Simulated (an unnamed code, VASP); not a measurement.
# Re in VASP and in the unnamed code

Contents of INCAR:

```
PREC     = Accurate       # precision mode
ENCUT    = 520            # plane-wave cutoff, eV
EDIFF    = 1E-6           # SCF threshold, eV
ISMEAR   = 0              # smearing method
SIGMA    = 0.15           # smearing width, eV
LREAL    = False          # projectors in reciprocal space
LASPH    = True           # aspherical terms in the spheres
NELM     = 100            # most SCF steps
ALGO     = Fast           # electronic algorithm
ISIF     = 2              # what is computed and relaxed
LWAVE    = False          # write WAVECAR
LCHARG   = False          # write CHGCAR
GGA      = PE             # functional
NBANDS   = 14             # bands
```

File KPOINTS:

```
Automatic mesh
0
Gamma
  21 21 12
```

File POSCAR:

```
Re
1.0
    2.7653363785      0.0000000000     -0.0138266819
   -1.3826681893      2.3948515538      0.0069133409
   -0.0223678832      0.0000000000      4.4735766300
Re
2
Direct
    0.3333333333      0.6666666667      0.2500000000
    0.6666666667      0.3333333333      0.7500000000
```

Input for the unnamed code:

```yaml
crystal:
  lattice:
    - [2.7653363785, 0.0, -0.0138266819]
    - [-1.3826681893, 2.3948515538, 0.0069133409]
    - [-0.0223678832, 0.0, 4.47357663]
  atoms:
    - { symbol: Re, position: [0.3333333333, 0.6666666667, 0.25] }
    - { symbol: Re, position: [0.6666666667, 0.3333333333, 0.75] }
basis:
  ecutwfc: 420
kpoints:
  mp_grid: { grid: [21, 21, 12] }
hamiltonian:
  xc: pbe
scf:
  occupations: { method: gaussian, width: 0.15 }
output:
  forces: true
  stress: true
  eigenvalues: true
```

Change from the starting cell: strain -0.0100 x Voigt [0, 0, 0, 0, 1, 0], atoms carried along.

Alike in both runs: task single point; functional PBE; k mesh 21 × 21 × 12; occupations gaussian, width 0.15 eV; no spin polarisation.

```csv
,VASP,unnamed code
version,VASP 6.6.1,unnamed code
potentials or method,"VASP PAW PBE potentials, release 64 (Re)","scalar-relativistic, plane waves, PAW"
plane-wave cutoff (eV),520,420
valence electrons in the cell,14,30
```

```csv
,VASP,unnamed code,unnamed code less VASP
gap on the k mesh at the Fermi level (eV),none,none,-
pressure (GPa),3.0,3.4,+0.44
"traceless stress, the component that is largest in VASP (GPa)",1.63,1.64,+0.015
```

A gap of «none» marks a metal or a gap that the smearing closes. VASP's potentials hold 14 valence electrons a cell and the unnamed code's 30, so a difference there can come from the potentials and not from the codes.

Neither program's run includes spin-orbit coupling.

How long it took:

|  | VASP | unnamed code |
| --- | --- | --- |
| wall time | not given | 43 s |
| run on | 1 core | 1 thread |
| processor | Intel Xeon Platinum 8488C (Sapphire Rapids) | not recorded |
| launch command | `mpirun -np 1 vasp_std > vasp.out` | `dft run input.yaml --threads 1 --pin off --max-ram 1228MiB --backend cpu --events-out ev --progress --plain --runs-dir out` |

Each time is that of a single run on a host shared with other jobs, which can slow it. A run may also have computed things that aren't shown. The unnamed code was a development build.
